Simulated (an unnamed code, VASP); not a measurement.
# One calculation of Sb, two programs

File INCAR:

```
SYSTEM = Sb
PREC = Accurate
ENCUT = 520
EDIFF = 1E-6
ISMEAR = -1
SIGMA = 0.1
LREAL = .FALSE.
LASPH = .TRUE.
NELM = 80
ALGO = Normal
ISIF = 2
LWAVE = .FALSE.
LCHARG = .TRUE.
GGA = RP
LELF = .TRUE.
LVHAR = .TRUE.
NBANDS = 12
```

File KPOINTS:

```
Automatic mesh
0
G
  14 14 14
  0 0 0
```

POSCAR

```
Sb
1.0
    2.1394806856      1.2352297498      3.8733816683
   -2.1394806856      1.2352297498      3.8733816683
    0.0000000000     -2.4704594995      3.8733816684
Sb
2
Direct
    0.2303412899      0.2303412899      0.2303412899
    0.7696587101      0.7696587101      0.7696587101
```

Input for the unnamed code:

```yaml
crystal:
  lattice:
    - [2.1394806856, 1.2352297498, 3.8733816683]
    - [-2.1394806856, 1.2352297498, 3.8733816683]
    - [0.0, -2.4704594995, 3.8733816684]
  atoms:
    - { symbol: Sb, position: [0.2303412899, 0.2303412899, 0.2303412899] }
    - { symbol: Sb, position: [0.7696587101, 0.7696587101, 0.7696587101] }
hamiltonian:
  xc: rpbe
  pseudopotentials:
    kind: paw
    paw:
      Sb: "pseudopotentials/Sb.paw"
basis:
  ecutwfc: 420
  fft_grid_basis: typed
kpoints:
  mp_grid: { grid: [14, 14, 14], shift: [0, 0, 0] }
magnetization:
  spin_polarized: false
scf:
  occupations: { method: fermi_dirac, width: 0.1 }
output:
  stress: true
```

Alike in both runs: task single point; functional RPBE; k mesh 14 × 14 × 14; occupations fermi-dirac, width 0.1 eV; no spin polarisation.

|  | VASP | unnamed code |
| --- | --- | --- |
| version | VASP 6.6.1 | unnamed code |
| potentials or method | VASP PAW PBE potentials, release 64 (Sb) | plane waves (420 eV) with PAW, scalar-relativistic |
| plane-wave cutoff (eV) | 520 | 420 |
| valence electrons in the cell | 10 | 30 |

The unnamed code gave:

| Property | Result |
| --- | --- |
| pressure (GPa) | 4.5 |
| traceless stress, the component that is largest in VASP (GPa) | -0.73 |

Question: Which values does VASP return?

Answer: Pressure (GPa): 4.5; traceless stress, the component that is largest in VASP (GPa): -0.77.

VASP's potentials were made for PBE, not for RPBE. VASP's potentials hold 10 valence electrons a cell and the unnamed code's 30, so a difference there can come from the potentials and not from the codes.

Spin-orbit coupling is off throughout.
